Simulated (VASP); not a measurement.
# CdSe (F-43m) in VASP: single point with LDA

Aim: the single point of CdSe with LDA.

Everything below comes from runs of VASP 6.6.1. Logs are shortened: lines on timing, memory, paths and dates and some standing lists are left out, and cuts for length are marked.

## 1. The cell of the first run

It takes space group F-43m (No. 216, cubic). The conventional cell has a = 6.141 Å, b = 6.141 Å, c = 6.141 Å, α = 90.00°, β = 90.00°, γ = 90.00°. Within 3.5 Å of Cd (site symmetry -43m) lie 4 Se at 2.66 Å. Se (site symmetry -43m) has 4 Cd at 2.66 Å within 3.5 Å.

## 2. Single point, LDA

Input file INCAR:

```
SYSTEM = CdSe
ALGO     = Normal         ! electronic algorithm
EDIFF    = 1E-6           ! SCF threshold, eV
ENCUT    = 500            ! plane-wave cutoff, eV
GGA_COMPAT= .False.      
ISIF     = 2              ! what is computed and relaxed
ISMEAR   = 0              ! smearing method
LASPH    = .True.         ! aspherical terms in the spheres
LCHARG   = .False.        ! write CHGCAR
LREAL    = .False.        ! projectors in reciprocal space
LWAVE    = .False.        ! write WAVECAR
NBANDS   = 16             ! bands
NELM     = 120            ! most SCF steps
PREC     = Accurate       ! precision mode
SIGMA    = 0.01           ! smearing width, eV
```

Input file KPOINTS:

```
k-points
0
Gamma
  6 6 6
  0 0 0
```

Input file POSCAR:

```
CdSe
1.0
    0.0000000000      3.0702700000      3.0702700000
    3.0702700000      0.0000000000      3.0702700000
    3.0702700000      3.0702700000      0.0000000000
Cd Se
1 1
Direct
    0.0000000000      0.0000000000      0.0000000000
    0.7500000000      0.7500000000      0.7500000000
```

Potentials or basis: VASP PAW LDA potentials, release 64 (Cd, Se).

Run with:

```bash
cat potpaw_LDA.64/Cd/POTCAR potpaw_LDA.64/Se/POTCAR > POTCAR
mpirun -np 1 vasp_std > vasp.out
```

OUTCAR:

```text
SYSTEM = CdSe
   EDIFF = 1E-6
   ENCUT = 500
   ISIF = 2
   ISMEAR = 0
   LASPH = .True.
   LREAL = .False.
   NELM = 120
   PREC = Accurate

 ion  position               nearest neighbor table
   1  0.000  0.000  0.000-   2 2.66   2 2.66   2 2.66   2 2.66
   2  0.750  0.750  0.750-   1 2.66   1 2.66   1 2.66   1 2.66

  LATTYP: Found a face centered cubic cell.
 ALAT       =     6.1405400000

  Lattice vectors:

 A1 = (   0.0000000000,   3.0702700000,   3.0702700000)
 A2 = (   3.0702700000,   0.0000000000,   3.0702700000)
 A3 = (   3.0702700000,   3.0702700000,   0.0000000000)

Analysis of symmetry for initial positions (statically):
=====================================================================
 Subroutine PRICEL returns:
 Original cell was already a primitive cell.

 Routine SETGRP: Setting up the symmetry group for a
 face centered cubic supercell.

 Subroutine GETGRP returns: Found 24 space group operations
 (whereof 24 operations were pure point group operations)
 out of a pool of 48 trial point group operations.

The static configuration has the point symmetry T_d .

Analysis of symmetry for dynamics (positions and initial velocities):
=====================================================================
 Subroutine PRICEL returns:
 Original cell was already a primitive cell.

 Routine SETGRP: Setting up the symmetry group for a
 face centered cubic supercell.

 Subroutine GETGRP returns: Found 24 space group operations
 (whereof 24 operations were pure point group operations)
 out of a pool of 48 trial point group operations.

The dynamic configuration has the point symmetry T_d .

 Subroutine INISYM returns: Found 24 space group operations
 (whereof 24 operations are pure point group operations),
 and found     1 'primitive' translations

----------------------------------------------------------------------------------------

                                     Primitive cell

  volume of cell :      57.8842

  direct lattice vectors                    reciprocal lattice vectors
     0.000000000  3.070270000  3.070270000    -0.162852127  0.162852127  0.162852127
     3.070270000  0.000000000  3.070270000     0.162852127 -0.162852127  0.162852127
     3.070270000  3.070270000  0.000000000     0.162852127  0.162852127 -0.162852127

  length of vectors
     4.342017474  4.342017474  4.342017474     0.282068158  0.282068158  0.282068158

  position of ions in fractional coordinates (direct lattice)
     0.000000000  0.000000000  0.000000000
     0.750000000  0.750000000  0.750000000

  ion indices of the primitive-cell ions
   primitive index   ion index
                 1           1
                 2           2

----------------------------------------------------------------------------------------

 KPOINTS: k-points

Automatic generation of k-mesh.
 Grid dimensions read from file:
 generate k-points for:    6    6    6

 Generating k-lattice:

  Cartesian coordinates                     Fractional coordinates (reciprocal lattice)
    -0.027142021  0.027142021  0.027142021     0.166666667  0.000000000  0.000000000
     0.027142021 -0.027142021  0.027142021     0.000000000  0.166666667  0.000000000
     0.027142021  0.027142021 -0.027142021     0.000000000  0.000000000  0.166666667

  Length of vectors
     0.047011360  0.047011360  0.047011360

  Shift w.r.t. Gamma in fractional coordinates (k-lattice)
     0.000000000  0.000000000  0.000000000

 Subroutine IBZKPT returns following result:
 ===========================================

 Found     16 irreducible k-points:

 Following reciprocal coordinates:
            Coordinates               Weight
  0.000000  0.000000  0.000000      1.000000
  0.166667  0.000000  0.000000      8.000000
  0.333333  0.000000  0.000000      8.000000
  0.500000  0.000000  0.000000      4.000000
  0.166667  0.166667  0.000000      6.000000
  0.333333  0.166667  0.000000     24.000000
[... 8 lines left out ...]
 -0.333333  0.333333  0.166667     24.000000
 -0.333333  0.500000  0.166667     12.000000
   k-points           NKPTS =     16   k-points in BZ     NKDIM =     16   number of bands    NBANDS=     16
   number of dos      NEDOS =    301   number of ions     NIONS =      2
   total plane-waves  NPLWV =  32768
   dimension x,y,z NGX =    32 NGY =   32 NGZ =   32
   dimension x,y,z NGXF=    64 NGYF=   64 NGZF=   64
   ions per type =               1   1
   NGX,Y,Z   is equivalent  to a cutoff of  12.25, 12.25, 12.25 a.u.
   NGXF,Y,Z  is equivalent  to a cutoff of  24.50, 24.50, 24.50 a.u.
 SYSTEM =  CdSe
   PREC   = accura    normal or accurate (medium, high low for compatibility)
   ISTART =      0    job   : 0-new  1-cont  2-samecut
   ICHARG =      2    charge: 1-file 2-atom 10-const
   ISPIN  =      1    spin polarized calculation?
   LNONCOLLINEAR =      F non collinear calculations
   LSORBIT =      F    spin-orbit coupling
   LASPH  =      T    aspherical Exc in radial PAW
   ENCUT  =  500.0 eV  36.75 Ry    6.06 a.u.   7.92  7.92  7.92*2*pi/ulx,y,z
   NELM   =    120;   NELMIN=  2; NELMDL= -5     # of ELM steps
   EDIFF  = 0.1E-05   stopping-criterion for ELM
   LREAL  =      F    real-space projection
   EDIFFG = 0.1E-04   stopping-criterion for IOM
   NSW    =      0    number of steps for IOM
   IBRION =     -1    ionic relax: 0-MD 1-quasi-New 2-CG
   NFREE  =      0    steps in history (QN), initial steepest desc. (CG)
   ISIF   =      2    stress and relaxation
   ISYM   =      2    0-nonsym 1-usesym 2-fastsym
   POTIM  = 0.5000    time-step for ionic-motion
   TEBEG  =    0.0;   TEEND  =   0.0 temperature during run
   PSTRESS=    0.0 pullay stress
   NELECT =      18.0000    total number of electrons
   NUPDOWN=      -1.0000    fix difference up-down
   EMIN   =  10.00;   EMAX   =-10.00  energy-range for DOS
   EFERMI =   0.00;   METHOD = LEGACY
   ISMEAR =     0;   SIGMA  =   0.01  broadening in eV -4-tet -1-fermi 0-gaus
   EFERMI_NEDOS =   21; number of points for ismear=-14 and -15
   IALGO  =     38    algorithm
   IMIX   =      4    mixing-type and parameters
     AMIX     =   0.40;   BMIX     =  1.00
     AMIX_MAG =   1.60;   BMIX_MAG =  1.00
  volume/ion in A,a.u.               =      28.94       195.31
  Fermi-wavevector in a.u.,A,eV,Ry     =   1.109121  2.095936 16.737212  1.230150
  Thomas-Fermi vector in A             =   2.245657
   LORBIT       =      0    0 simple, 1 ext, 2 COOP (PROOUT), +10 PAW based schemes
   GGA     = CA    functional components
   LHFCALC =     F    Hartree Fock is set to
   AEXX    =    0.0000 exact exchange contribution
   IVDW    =     0    specifies the selected vdW correction
   LEPSILON=     F    determine dielectric tensor
   LRPA    =     F    only Hartree local field effects (RPA)
 non-spin polarized calculation
 Gauss-broadening in eV      SIGMA  =   0.01
  energy-cutoff  :      500.00
  volume of cell :       57.88
 maximum number of plane-waves:      1484
   NGX = 15   NGY = 15   NGZ = 15

 number of electron      18.0000006 magnetization

 Free energy of the ion-electron system (eV)
  ---------------------------------------------------
  ext. energy  EPLUGINS =         0.00000000
  ---------------------------------------------------
  free energy    TOTEN  =        -6.72668346 eV

  energy without entropy =       -6.72668346  energy(sigma->0) =       -6.72668346

 E-fermi :   0.6681     XC(G=0):  -9.1641

 val. band max:        0.5861753735   @ k =   0.0000   0.0000   0.0000
 cond. band min:       0.8879349633   @ k =   0.0000   0.0000   0.0000
 fundamental gap:      0.3017595898
 Fermi energy:         0.6681014395

 k-point     1 :       0.0000    0.0000    0.0000
  band No.  band energies     occupation
      1     -11.9030      2.00000
      2      -7.2736      2.00000
      3      -7.2736      2.00000
      4      -7.2736      2.00000
      5      -6.9246      2.00000
      6      -6.9246      2.00000
[... 8 lines left out ...]
     15      11.6056      0.00000
     16      11.6056      0.00000

 k-point     2 :       0.1667    0.0000    0.0000
  band No.  band energies     occupation
      1     -11.8155      2.00000
      2      -7.2467      2.00000
      3      -7.2467      2.00000
      4      -7.1905      2.00000
      5      -6.9255      2.00000
      6      -6.9255      2.00000
[... 8 lines left out ...]
     15      10.5897      0.00000
     16      10.7698      0.00000

 k-point     3 :       0.3333    0.0000    0.0000
  band No.  band energies     occupation
      1     -11.6376      2.00000
      2      -7.2019      2.00000
      3      -7.2019      2.00000
      4      -6.9156      2.00000
      5      -6.9156      2.00000
      6      -6.9092      2.00000
[... 8 lines left out ...]
     15      10.9945      0.00000
     16      10.9945      0.00000

 k-point     4 :       0.5000    0.0000    0.0000
  band No.  band energies     occupation
      1     -11.5478      2.00000
      2      -7.1859      2.00000
      3      -7.1859      2.00000
      4      -6.9029      2.00000
      5      -6.9029      2.00000
      6      -6.6536      2.00000
[... 8 lines left out ...]
     15      12.5401      0.00000
     16      12.5401      0.00000

 k-point     5 :       0.1667    0.1667    0.0000
  band No.  band energies     occupation
      1     -11.7866      2.00000
      2      -7.2190      2.00000
      3      -7.2190      2.00000
      4      -7.2018      2.00000
      5      -6.9409      2.00000
      6      -6.9109      2.00000
[... 8 lines left out ...]
     15      11.8455      0.00000
     16      11.9038      0.00000

 k-point     6 :       0.3333    0.1667    0.0000
  band No.  band energies     occupation
      1     -11.6394      2.00000
      2      -7.1875      2.00000
      3      -7.1666      2.00000
      4      -7.0300      2.00000
      5      -6.9018      2.00000
      6      -6.8991      2.00000
[... 8 lines left out ...]
     15      11.9670      0.00000
     16      12.1157      0.00000

 k-point     7 :       0.5000    0.1667    0.0000
  band No.  band energies     occupation
      1     -11.5209      2.00000
      2      -7.1682      2.00000
      3      -7.1457      2.00000
      4      -6.9459      2.00000
      5      -6.8987      2.00000
      6      -6.6364      2.00000
[... 8 lines left out ...]
     15      12.1424      0.00000
     16      12.6576      0.00000

 k-point     8 :      -0.3333    0.1667    0.0000
  band No.  band energies     occupation
      1     -11.5504      2.00000
      2      -7.1690      2.00000
      3      -7.1647      2.00000
      4      -6.9268      2.00000
      5      -6.9252      2.00000
      6      -6.7146      2.00000
[... 8 lines left out ...]
     15      11.2840      0.00000
     16      12.4413      0.00000

 k-point     9 :      -0.1667    0.1667    0.0000
  band No.  band energies     occupation
      1     -11.6980      2.00000
      2      -7.2152      2.00000
      3      -7.1973      2.00000
      4      -7.0588      2.00000
      5      -6.9382      2.00000
      6      -6.9013      2.00000
[... 8 lines left out ...]
     15      10.9957      0.00000
     16      12.2498      0.00000

 k-point    10 :       0.3333    0.3333    0.0000
  band No.  band energies     occupation
      1     -11.5524      2.00000
      2      -7.0980      2.00000
      3      -7.0980      2.00000
      4      -7.0835      2.00000
      5      -6.8835      2.00000
      6      -6.8314      2.00000
[... 8 lines left out ...]
     15      12.4805      0.00000
     16      14.3113      0.00000

 k-point    11 :       0.5000    0.3333    0.0000
  band No.  band energies     occupation
      1     -11.4650      2.00000
      2      -7.1135      2.00000
      3      -7.0666      2.00000
      4      -7.0190      2.00000
      5      -6.8837      2.00000
      6      -6.6077      2.00000
[... 8 lines left out ...]
     15      12.9766      0.00000
     16      13.5144      0.00000

 k-point    12 :      -0.3333    0.3333    0.0000
  band No.  band energies     occupation
      1     -11.4648      2.00000
      2      -7.1382      2.00000
      3      -7.0953      2.00000
      4      -6.9609      2.00000
      5      -6.9118      2.00000
      6      -6.5282      2.00000
[... 8 lines left out ...]
     15      11.2399      0.00000
     16      14.3460      0.00000

 k-point    13 :       0.5000    0.5000    0.0000
  band No.  band energies     occupation
      1     -11.4360      2.00000
      2      -7.0939      2.00000
      3      -7.0305      2.00000
      4      -7.0305      2.00000
      5      -6.8698      2.00000
      6      -6.5946      2.00000
[... 8 lines left out ...]
     15      12.9542      0.00000
     16      13.6147      0.00000

 k-point    14 :       0.5000    0.3333    0.1667
  band No.  band energies     occupation
      1     -11.5227      2.00000
      2      -7.1379      2.00000
      3      -7.1293      2.00000
      4      -6.9882      2.00000
      5      -6.9001      2.00000
      6      -6.7026      2.00000
[... 8 lines left out ...]
     15      12.4379      0.00000
     16      13.5066      0.00000

 k-point    15 :      -0.3333    0.3333    0.1667
  band No.  band energies     occupation
      1     -11.4648      2.00000
      2      -7.1316      2.00000
      3      -7.1049      2.00000
      4      -6.9552      2.00000
      5      -6.9143      2.00000
      6      -6.5277      2.00000
[... 8 lines left out ...]
     15      12.2209      0.00000
     16      13.4200      0.00000

 k-point    16 :      -0.3333    0.5000    0.1667
  band No.  band energies     occupation
      1     -11.4366      2.00000
      2      -7.0980      2.00000
      3      -7.0823      2.00000
      4      -6.9843      2.00000
      5      -6.8987      2.00000
      6      -6.5045      2.00000
[... 8 lines left out ...]
     15      13.1377      0.00000
     16      13.3798      0.00000

------------------------ aborting loop because EDIFF is reached ----------------------------------------

  FORCE on cell =-STRESS in cart. coord.  units (eV):
  Direction    XX          YY          ZZ          XY          YZ          ZX
  --------------------------------------------------------------------------------------
  -------------------------------------------------------------------------------------
  Total       -1.0435604     -1.0435604     -1.0435604      0.0000000      0.0000000      0.0000000
  in kB      -28.8847393    -28.8847393    -28.8847393      0.0000000      0.0000000      0.0000000
  external PRESSURE =     -28.8847393 kB  Pullay stress =       0.0000000 kB

 VOLUME and BASIS-vectors are now :
 -----------------------------------------------------------------------------
  energy-cutoff  :      500.00
  volume of cell :       57.88
      direct lattice vectors                 reciprocal lattice vectors
     0.000000000  3.070270000  3.070270000    -0.162852127  0.162852127  0.162852127
     3.070270000  0.000000000  3.070270000     0.162852127 -0.162852127  0.162852127
     3.070270000  3.070270000  0.000000000     0.162852127  0.162852127 -0.162852127

 POSITION                                       TOTAL-FORCE (eV/Angst)
 -----------------------------------------------------------------------------------
      0.00000      0.00000      0.00000        -0.000000     -0.000000     -0.000000
      4.60540      4.60540      4.60540         0.000000      0.000000      0.000000
 -----------------------------------------------------------------------------------
    total drift:                                0.000000      0.000000      0.000000

  FREE ENERGIE OF THE ION-ELECTRON SYSTEM (eV)
  ---------------------------------------------------
  free  energy   TOTEN  =        -6.7266834642 eV

  energy  without entropy=       -6.7266834642  energy(sigma->0) =       -6.72668346
```

Wall time 11 s (1 thread of Intel Xeon 8481C, shared host); peak memory 0.16 GiB.

What came out:

```
Free energy            : -6.7267 eV
Pressure               : -2.9 GPa
Band gap on the k mesh : 0.30 eV
```

Caveat: semilocal functionals underestimate gaps, and a narrow one can read as zero.
